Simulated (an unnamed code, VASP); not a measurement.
# Two plane-wave programs on CdTe

Contents of INCAR:

```
SYSTEM = CdTe
PREC = Accurate
ENCUT = 500
EDIFF = 1E-6
ISMEAR = 0
SIGMA = 0.05
LREAL = .False.
LASPH = .True.
NELM = 120
ALGO = Normal
ISIF = 2
LWAVE = .False.
LCHARG = .False.
GGA = PS
NBANDS = 16
GGA_COMPAT = .False.
```

File KPOINTS:

```
regular mesh
0
Gamma
  8 8 8
  0 0 0
```

File POSCAR:

```
CdTe
1.0
    0.0000000000      3.1906193747      3.1906193747
    3.1906193747      0.0000000000      3.1906193747
    3.1906193747      3.1906193747      0.0000000000
Cd Te
1 1
Direct
   -0.0027120252      0.0027120252     -0.0027120252
    0.7523892602      0.7476107398      0.7523892602
```

Input for the unnamed code:

```yaml
crystal:
  lattice:
    - [0.0, 3.1906193747, 3.1906193747]
    - [3.1906193747, 0.0, 3.1906193747]
    - [3.1906193747, 3.1906193747, 0.0]
  atoms:
    - { symbol: Cd, position: [-0.0027120252, 0.0027120252, -0.0027120252] }
    - { symbol: Te, position: [0.7523892602, 0.7476107398, 0.7523892602] }
basis:
  ecutwfc: 420
kpoints:
  mp_grid: { grid: [8, 8, 8] }
hamiltonian:
  xc: pbesol
  pseudopotentials: { kind: paw, paw: { folder: soft_1 } }
scf:
  occupations: { method: gaussian, width: 0.05 }
output:
  forces: true
  stress: true
  eigenvalues: true
```

Change from the starting cell: mode 6 frozen in at -0.018 Å, equal normal strain along x, y and z -0.0167.

Alike in both runs: task single point; functional PBEsol; k mesh 8 × 8 × 8; occupations gaussian, width 0.05 eV; no spin polarisation.

|  | VASP | unnamed code |
| --- | --- | --- |
| version | VASP 6.6.1 | unnamed code |
| potentials or method | VASP PAW PBE potentials, release 64 (Cd, Te), cutoff 500 eV | scalar-relativistic, plane waves, PAW |
| valence electrons in the cell | 18 | 36 |

The unnamed code gave:

```
gap on the k mesh at the Fermi level (eV)                     : 0.77
least direct gap on the mesh (eV)                             : 0.77
pressure (GPa)                                                : 2.4
traceless stress, the component that is largest in VASP (GPa) : 0.61
rms of the force components (eV/Å)                            : 0.098
```

Q: Which values does VASP return?

A: gap on the k mesh at the Fermi level (eV): 0.78; least direct gap on the mesh (eV): 0.78; pressure (GPa): 2.6; traceless stress, the component that is largest in VASP (GPa): 0.62; rms of the force components (eV/Å): 0.100.

VASP's potentials were made for PBE, not for PBEsol, and the unnamed code warns of the same on its side. Atom by atom the forces differ by 0.002 eV/Å (rms over components). VASP's potentials hold 18 valence electrons a cell and the unnamed code's 36, so a difference there can come from the potentials and not from the codes.

Spin-orbit coupling is off throughout.

Time and hardware:

- unnamed code: 3.9 s of wall time on 1 thread of an AMD EPYC 9R45 (Zen 5), started by `dft run input.yaml --threads 1 --pin off --max-ram 2048MiB --backend cpu --events-out ev --progress --plain --runs-dir out`.

Each run was timed once on a shared host, so it is rough. A time includes anything else that the run computed. The unnamed code was a development build. These times show the scale of the cost.
